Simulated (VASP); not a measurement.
Write the native input for VASP 6.6.1 that does the following.

- Task: relaxation of volume and atoms at fixed shape
- Functional: PBEsol
- Potentials or basis: VASP PAW PBE potentials, release 64 (Au)
- Cutoff: 500 eV
- k mesh: 18 × 18 × 18
- Occupations: fermi-dirac, width 0.1 eV
- Spin: no spin polarisation
- Dipole correction: no
- Further INCAR settings: ALGO = Normal; EDIFF = 1e-07; IBRION = 2; EDIFFG = -0.02; NSW = 80; ISIF = 8

The structure of Au lies in POSCAR:

```
Au
1.0
    0.0000000000      2.0350000000      2.0350000000
    2.0350000000      0.0000000000      2.0350000000
    2.0350000000      2.0350000000      0.0000000000
Au
1
Direct
    0.0000000000      0.0000000000      0.0000000000
```

The input as run:

INCAR

```
PREC     = Accurate       # precision mode
ENCUT    = 500            # plane-wave cutoff, eV
EDIFF    = 1E-7           # SCF threshold, eV
ISMEAR   = -1             # smearing method
SIGMA    = 0.1            # smearing width, eV
LREAL    = F              # projectors in reciprocal space
LASPH    = T              # aspherical terms in the spheres
NELM     = 120            # most SCF steps
ALGO     = Normal         # electronic algorithm
ISIF     = 8              # what is computed and relaxed
LWAVE    = F              # write WAVECAR
LCHARG   = F              # write CHGCAR
GGA      = PS             # functional
IBRION   = 2              # ionic algorithm
NSW      = 80             # ionic steps
EDIFFG   = -0.02          # ionic threshold
GGA_COMPAT= F            
NELMIN   = 4
```

KPOINTS

```
regular mesh
0
Gamma
  18 18 18
```

Potentials or basis: VASP PAW PBE potentials, release 64 (Au).

Command:

```bash
$ cat potpaw_PBE.64/Au/POTCAR > POTCAR
$ mpirun -np 1 vasp_std > vasp.out
```

Results of the run:

```json
{"Relaxed volume": "16.99 Å³/atom", "Relaxed cell": "a = 2.886 Å, b = 2.886 Å, c = 2.886 Å, α = 60.00°, β = 60.00°, γ = 60.00°", "Space group after relaxing (to 0.1 Å)": "Fm-3m (No. 225)", "Energy gained by relaxing": "0.6 meV/atom", "Ionic steps": "3", "Pressure after relaxing": "0.0 GPa", "Band gap on the k mesh": "zero (an odd number of electrons rules out a gap without spin polarisation)"}
```

Caveat: the PAW data sets were made with another functional, which shifts forces and pressure a little; spin-orbit coupling is left out, which moves the levels of the heavy elements.

Run time: 50 s on 1 thread of Intel Xeon 8481C (shared host), peak memory 0.17 GiB.
